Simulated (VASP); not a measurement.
# MgO (I4/mmm) in VASP: a series of runs

The runs below take MgO through single point, relaxation of the atoms, with PBEsol.

Program: VASP 6.6.1. These are calculated values, not measurements. Logs are shortened: lines on timing, memory, paths and dates and some standing lists are left out, and cuts for length are marked.

**1. The cell of the first run**

It takes space group I4/mmm (No. 139, tetragonal). The conventional cell has a = 3.010 Å, b = 3.010 Å, c = 4.190 Å, α = 90.00°, β = 90.00°, γ = 90.00°. Mg (site symmetry 4/mmm) has 6 O at 2.09 to 2.13 Å within 2.8 Å. O (site symmetry 4/mmm) has 6 Mg at 2.09 to 2.13 Å within 2.8 Å.

**2. Single point, PBEsol (strained cell)**

INCAR

```
SYSTEM = MgO
ALGO = Normal
EDIFF = 1E-6
ENCUT = 600
GGA = PS
GGA_COMPAT = .False.
ISIF = 2
ISMEAR = 0
LASPH = .True.
LCHARG = .False.
LREAL = .False.
LWAVE = .False.
NBANDS = 11
NELM = 120
PREC = Accurate
SIGMA = 0.02
```

KPOINTS

```
k-points
0
Gamma
  8 8 8
  0 0 0
```

POSCAR

```
MgO
1.0
    0.0000000000      2.1284518581      2.0948612435
    2.1284518581      0.0000000000      2.0948612435
    2.1284518581      2.1284518581      0.0000000000
Mg O
1 1
Direct
    0.0000000000      0.0000000000      0.0000000000
    0.5000000000      0.5000000000      0.5000000000
```

Potentials or basis: VASP PAW PBE potentials, release 64 (Mg, O).

Launch:

```console
cat potpaw_PBE.64/Mg/POTCAR potpaw_PBE.64/O/POTCAR > POTCAR
mpirun -np 1 vasp_std > vasp.out
```

OUTCAR:

```text
SYSTEM = MgO
   EDIFF = 1E-6
   ENCUT = 600
   GGA = PS
   ISIF = 2
   ISMEAR = 0
   LASPH = .True.
   LREAL = .False.
   NELM = 120
   PREC = Accurate

 ion  position               nearest neighbor table
   1  0.000  0.000  0.000-   2 2.09   2 2.09   2 2.13   2 2.13   2 2.13   2 2.13
   2  0.500  0.500  0.500-   1 2.09   1 2.09   1 2.13   1 2.13   1 2.13   1 2.13

  LATTYP: Found a body centered tetragonal cell.
 ALAT       =     3.0100854846
 C/A-ratio  =     1.3918948510

  Lattice vectors:

 A1 = (   0.0000000000,  -2.1284518581,  -2.0948612435)
 A2 = (   0.0000000000,   2.1284518581,  -2.0948612435)
 A3 = (   2.1284518581,   0.0000000000,   2.0948612435)

Analysis of symmetry for initial positions (statically):
=====================================================================
 Subroutine PRICEL returns:
 Original cell was already a primitive cell.

 Routine SETGRP: Setting up the symmetry group for a
 body centered tetragonal supercell.

 Subroutine GETGRP returns: Found 16 space group operations
 (whereof 16 operations were pure point group operations)
 out of a pool of 16 trial point group operations.

The static configuration has the point symmetry D_4h.

Analysis of symmetry for dynamics (positions and initial velocities):
=====================================================================
 Subroutine PRICEL returns:
 Original cell was already a primitive cell.

 Routine SETGRP: Setting up the symmetry group for a
 body centered tetragonal supercell.

 Subroutine GETGRP returns: Found 16 space group operations
 (whereof 16 operations were pure point group operations)
 out of a pool of 16 trial point group operations.

The dynamic configuration has the point symmetry D_4h.

 Subroutine INISYM returns: Found 16 space group operations
 (whereof 16 operations are pure point group operations),
 and found     1 'primitive' translations

----------------------------------------------------------------------------------------

                                     Primitive cell

  volume of cell :      18.9807

  direct lattice vectors                    reciprocal lattice vectors
     0.000000000  2.128451858  2.094861244    -0.234912525  0.234912525  0.238679293
     2.128451858  0.000000000  2.094861244     0.234912525 -0.234912525  0.238679293
     2.128451858  2.128451858  0.000000000     0.234912525  0.234912525 -0.238679293

  length of vectors
     2.986427789  2.986427789  3.010085485     0.409066735  0.409066735  0.409066735

  position of ions in fractional coordinates (direct lattice)
     0.000000000  0.000000000  0.000000000
     0.500000000  0.500000000  0.500000000

  ion indices of the primitive-cell ions
   primitive index   ion index
                 1           1
                 2           2

----------------------------------------------------------------------------------------

 KPOINTS: k-points

Automatic generation of k-mesh.
 Grid dimensions read from file:
 generate k-points for:    8    8    8

 Generating k-lattice:

  Cartesian coordinates                     Fractional coordinates (reciprocal lattice)
    -0.029364066  0.029364066  0.029834912     0.125000000  0.000000000  0.000000000
     0.029364066 -0.029364066  0.029834912     0.000000000  0.125000000  0.000000000
     0.029364066  0.029364066 -0.029834912     0.000000000  0.000000000  0.125000000

  Length of vectors
     0.051133342  0.051133342  0.051133342

  Shift w.r.t. Gamma in fractional coordinates (k-lattice)
     0.000000000  0.000000000  0.000000000

 Subroutine IBZKPT returns following result:
 ===========================================

 Found     59 irreducible k-points:

 Following reciprocal coordinates:
            Coordinates               Weight
  0.000000  0.000000  0.000000      1.000000
  0.125000  0.000000  0.000000      8.000000
  0.250000  0.000000  0.000000      8.000000
  0.375000  0.000000  0.000000      8.000000
  0.500000  0.000000  0.000000      4.000000
  0.125000  0.125000  0.000000      2.000000
[... 16 lines left out ...]
  0.250000  0.000000  0.125000     16.000000
  0.375000  0.000000  0.125000     16.000000
 [... further k-points ...]
   k-points           NKPTS =     59   k-points in BZ     NKDIM =     59   number of bands    NBANDS=     11
   number of dos      NEDOS =    301   number of ions     NIONS =      2
   total plane-waves  NPLWV =  13824
   dimension x,y,z NGX =    24 NGY =   24 NGZ =   24
   dimension x,y,z NGXF=    48 NGYF=   48 NGZF=   48
   ions per type =               1   1
   NGX,Y,Z   is equivalent  to a cutoff of  13.36, 13.36, 13.26 a.u.
   NGXF,Y,Z  is equivalent  to a cutoff of  26.72, 26.72, 26.51 a.u.
 SYSTEM =  MgO
   PREC   = accura    normal or accurate (medium, high low for compatibility)
   ISTART =      0    job   : 0-new  1-cont  2-samecut
   ICHARG =      2    charge: 1-file 2-atom 10-const
   ISPIN  =      1    spin polarized calculation?
   LNONCOLLINEAR =      F non collinear calculations
   LSORBIT =      F    spin-orbit coupling
   LASPH  =      T    aspherical Exc in radial PAW
   ENCUT  =  600.0 eV  44.10 Ry    6.64 a.u.   5.96  5.96  6.01*2*pi/ulx,y,z
   NELM   =    120;   NELMIN=  2; NELMDL= -5     # of ELM steps
   EDIFF  = 0.1E-05   stopping-criterion for ELM
   LREAL  =      F    real-space projection
   EDIFFG = 0.1E-04   stopping-criterion for IOM
   NSW    =      0    number of steps for IOM
   IBRION =     -1    ionic relax: 0-MD 1-quasi-New 2-CG
   NFREE  =      0    steps in history (QN), initial steepest desc. (CG)
   ISIF   =      2    stress and relaxation
   ISYM   =      2    0-nonsym 1-usesym 2-fastsym
   POTIM  = 0.5000    time-step for ionic-motion
   TEBEG  =    0.0;   TEEND  =   0.0 temperature during run
   PSTRESS=    0.0 pullay stress
   NELECT =       8.0000    total number of electrons
   NUPDOWN=      -1.0000    fix difference up-down
   EMIN   =  10.00;   EMAX   =-10.00  energy-range for DOS
   EFERMI =   0.00;   METHOD = LEGACY
   ISMEAR =     0;   SIGMA  =   0.02  broadening in eV -4-tet -1-fermi 0-gaus
   EFERMI_NEDOS =   21; number of points for ismear=-14 and -15
   IALGO  =     38    algorithm
   IMIX   =      4    mixing-type and parameters
     AMIX     =   0.40;   BMIX     =  1.00
     AMIX_MAG =   1.60;   BMIX_MAG =  1.00
  volume/ion in A,a.u.               =       9.49        64.04
  Fermi-wavevector in a.u.,A,eV,Ry     =   1.227441  2.319527 20.498683  1.506611
  Thomas-Fermi vector in A             =   2.362404
   LORBIT       =      0    0 simple, 1 ext, 2 COOP (PROOUT), +10 PAW based schemes
   GGA     = PS    functional components
   LHFCALC =     F    Hartree Fock is set to
   AEXX    =    0.0000 exact exchange contribution
   IVDW    =     0    specifies the selected vdW correction
   LEPSILON=     F    determine dielectric tensor
   LRPA    =     F    only Hartree local field effects (RPA)
 non-spin polarized calculation
 Gauss-broadening in eV      SIGMA  =   0.02
  energy-cutoff  :      600.00
  volume of cell :       18.98
 maximum number of plane-waves:       644
   NGX = 11   NGY = 11   NGZ = 13

 number of electron       8.0000005 magnetization

 Free energy of the ion-electron system (eV)
  ---------------------------------------------------
  ext. energy  EPLUGINS =         0.00000000
  ---------------------------------------------------
  free energy    TOTEN  =       -12.51098532 eV

  energy without entropy =      -12.51098532  energy(sigma->0) =      -12.51098532

 E-fermi :   3.1276     XC(G=0): -11.2332

 val. band max:        2.9589704506   @ k =   0.0000   0.0000   0.0000
 cond. band min:       7.4294607125   @ k =   0.0000   0.0000   0.0000
 fundamental gap:      4.4704902618
 Fermi energy:         3.1276033598

 k-point     1 :       0.0000    0.0000    0.0000
  band No.  band energies     occupation
      1     -14.1769      2.00000
      2       2.9224      2.00000
      3       2.9590      2.00000
      4       2.9590      2.00000
      5       7.4295      0.00000
      6      18.4408      0.00000
      7      18.4408      0.00000
      8      18.6072      0.00000
      9      22.2972      0.00000
     10      23.9021      0.00000
     11      24.4231      0.00000

 k-point     2 :       0.1250    0.0000    0.0000
  band No.  band energies     occupation
      1     -14.0151      2.00000
      2       1.9818      2.00000
      3       2.8378      2.00000
      4       2.8523      2.00000
      5       8.3523      0.00000
      6      16.8080      0.00000
      7      18.7836      0.00000
      8      18.9109      0.00000
      9      22.9593      0.00000
     10      23.3783      0.00000
     11      24.4470      0.00000

 k-point     3 :       0.2500    0.0000    0.0000
  band No.  band energies     occupation
      1     -13.5947      2.00000
      2       0.2812      2.00000
      3       2.6069      2.00000
      4       2.6132      2.00000
      5       9.7924      0.00000
      6      15.2615      0.00000
      7      19.2002      0.00000
      8      19.4442      0.00000
      9      22.6540      0.00000
     10      22.8886      0.00000
     11      24.5635      0.00000

 k-point     4 :       0.3750    0.0000    0.0000
  band No.  band energies     occupation
      1     -13.1204      2.00000
      2      -1.1171      2.00000
      3       2.3768      2.00000
      4       2.4016      2.00000
      5      10.4988      0.00000
      6      15.0523      0.00000
      7      18.9682      0.00000
      8      19.3122      0.00000
      9      23.7549      0.00000
     10      24.0002      0.00000
     11      24.1528      0.00000

 k-point     5 :       0.5000    0.0000    0.0000
  band No.  band energies     occupation
      1     -12.9034      2.00000
      2      -1.6627      2.00000
      3       2.2852      2.00000
      4       2.3172      2.00000
      5      10.5931      0.00000
      6      15.2705      0.00000
      7      18.7900      0.00000
      8      19.1506      0.00000
      9      23.4753      0.00000
     10      25.0229      0.00000
     11      25.1578      0.00000
[... 211 lines left out ...]
 k-point    21 :       0.5000    0.5000    0.0000
  band No.  band energies     occupation
      1     -12.6162      2.00000
      2      -1.0948      2.00000
      3       1.5583      2.00000
      4       1.5583      2.00000
      5      11.7447      0.00000
      6      12.6469      0.00000
      7      15.8919      0.00000
      8      21.4277      0.00000
      9      21.4277      0.00000
     10      28.0132      0.00000
     11      29.4638      0.00000

 k-point    22 :       0.1250    0.0000    0.1250
  band No.  band energies     occupation
      1     -13.9665      2.00000
      2       1.9118      2.00000
      3       2.6903      2.00000
      4       2.7395      2.00000
      5       8.6514      0.00000
      6      16.3082      0.00000
      7      18.9852      0.00000
      8      19.0701      0.00000
      9      21.3352      0.00000
     10      24.7602      0.00000
     11      25.4624      0.00000

 k-point    23 :       0.2500    0.0000    0.1250
  band No.  band energies     occupation
      1     -13.6399      2.00000
      2       0.6836      2.00000
      3       2.4486      2.00000
      4       2.4876      2.00000
      5       9.9431      0.00000
      6      14.9951      0.00000
      7      18.9660      0.00000
      8      19.5400      0.00000
      9      20.6440      0.00000
     10      24.6230      0.00000
     11      26.5727      0.00000

 k-point    24 :       0.3750    0.0000    0.1250
  band No.  band energies     occupation
      1     -13.1853      2.00000
      2      -0.6374      2.00000
      3       2.0889      2.00000
      4       2.2661      2.00000
      5      10.9983      0.00000
      6      14.6417      0.00000
      7      17.9676      0.00000
      8      19.6284      0.00000
      9      21.9643      0.00000
     10      25.1657      0.00000
     11      26.0191      0.00000

 [... further k-points ...]

------------------------ aborting loop because EDIFF is reached ----------------------------------------

  FORCE on cell =-STRESS in cart. coord.  units (eV):
  Direction    XX          YY          ZZ          XY          YZ          ZX
  --------------------------------------------------------------------------------------
  -------------------------------------------------------------------------------------
  Total       -0.4597821     -0.4597821     -0.0968085      0.0000000      0.0000000     -0.0000000
  in kB      -38.8105466    -38.8105466     -8.1716750      0.0000000      0.0000000     -0.0000000
  external PRESSURE =     -28.5975894 kB  Pullay stress =       0.0000000 kB

 VOLUME and BASIS-vectors are now :
 -----------------------------------------------------------------------------
  energy-cutoff  :      600.00
  volume of cell :       18.98
      direct lattice vectors                 reciprocal lattice vectors
     0.000000000  2.128451858  2.094861244    -0.234912525  0.234912525  0.238679293
     2.128451858  0.000000000  2.094861244     0.234912525 -0.234912525  0.238679293
     2.128451858  2.128451858  0.000000000     0.234912525  0.234912525 -0.238679293

 POSITION                                       TOTAL-FORCE (eV/Angst)
 -----------------------------------------------------------------------------------
      0.00000      0.00000      0.00000         0.000000     -0.000000      0.000000
      2.12845      2.12845      2.09486        -0.000000      0.000000     -0.000000
 -----------------------------------------------------------------------------------
    total drift:                               -0.000000     -0.000000      0.000000

  FREE ENERGIE OF THE ION-ELECTRON SYSTEM (eV)
  ---------------------------------------------------
  free  energy   TOTEN  =       -12.5109853190 eV

  energy  without entropy=      -12.5109853190  energy(sigma->0) =      -12.51098532
```

Wall time 6.1 s (1 thread of Intel Xeon 8481C, shared host); peak memory 0.15 GiB.

Results:

```
Free energy            : -12.5110 eV
Pressure               : -2.9 GPa
Band gap on the k mesh : 4.47 eV
```

Caveat: the cell differs from its parent crystal (strained cell); the PAW data sets were made with another functional, which shifts forces and pressure a little.

**3. Relaxation of the atoms, PBEsol (strained cell)**

INCAR

```
PREC     = Accurate       # precision mode
ENCUT    = 520            # plane-wave cutoff, eV
EDIFF    = 1E-7           # SCF threshold, eV
ISMEAR   = 0              # smearing method
SIGMA    = 0.02           # smearing width, eV
LREAL    = False          # projectors in reciprocal space
LASPH    = True           # aspherical terms in the spheres
NELM     = 120            # most SCF steps
ALGO     = Normal         # electronic algorithm
ISIF     = 2              # what is computed and relaxed
LWAVE    = False          # write WAVECAR
LCHARG   = False          # write CHGCAR
GGA      = PS             # functional
IBRION   = 2              # ionic algorithm
NSW      = 60             # ionic steps
EDIFFG   = -0.002         # ionic threshold
GGA_COMPAT= False        
NELMIN   = 4
```

KPOINTS

```
regular mesh
0
Gamma
  8 8 8
```

POSCAR

```
MgO
1.0
    0.0000000000      2.1284518581      2.0947338089
    2.1284518581      0.0000000000      2.0947338089
    2.1284518581      2.1284518581      0.0000000000
Mg O
1 1
Direct
    0.0000000000      0.0000000000      0.0000000000
    0.5000000000      0.5000000000      0.5000000000
```

Potentials or basis: VASP PAW PBE potentials, release 64 (Mg, O).

Launch:

```console
cat potpaw_PBE.64/Mg/POTCAR potpaw_PBE.64/O/POTCAR > POTCAR
mpirun -np 1 vasp_std > vasp.out
```

Wall time 8.3 s (1 thread of Intel Xeon (Emerald Rapids), shared host); peak memory 0.14 GiB.

The run converged. Its results:

| Item | Value |
| --- | --- |
| Free energy | -12.5081 eV |
| Pressure after relaxing | -2.6 GPa |
| Band gap on the k mesh | 4.47 eV |

Stress tensor (GPa, compression positive):
```
-3.66  0.00  0.00
 0.00 -3.66  0.00
 0.00  0.00 -0.57
```

Final structure:
```
Mg O
1.0
     0.00000    2.12845    2.09473
     2.12845    0.00000    2.09473
     2.12845    2.12845    0.00000
Mg O
1 1
Direct
  0.00000 0.00000 0.00000
  0.50000 0.50000 0.50000
```

Levels at points of the mesh, in eV from the valence-band top:
```tsv
k point	band 1	band 2	band 3	band 4	band 5	band 6	band 7	band 8
(0.00, 0.00, 0.00)	-17.14	-0.04	0.00	0.00	4.47	15.48	15.48	15.65
(0.50, 0.00, 0.00)	-15.86	-4.62	-0.67	-0.64	7.63	12.31	15.83	16.19
(0.50, 0.50, 0.00)	-15.58	-4.05	-1.40	-1.40	8.78	9.69	12.94	18.47
(0.50, 0.00, 0.50)	-15.62	-4.11	-1.38	-1.28	8.95	9.70	12.73	18.50
```

Caveat: the cell differs from its parent crystal (strained cell); the PAW data sets were made with another functional, which shifts forces and pressure a little.
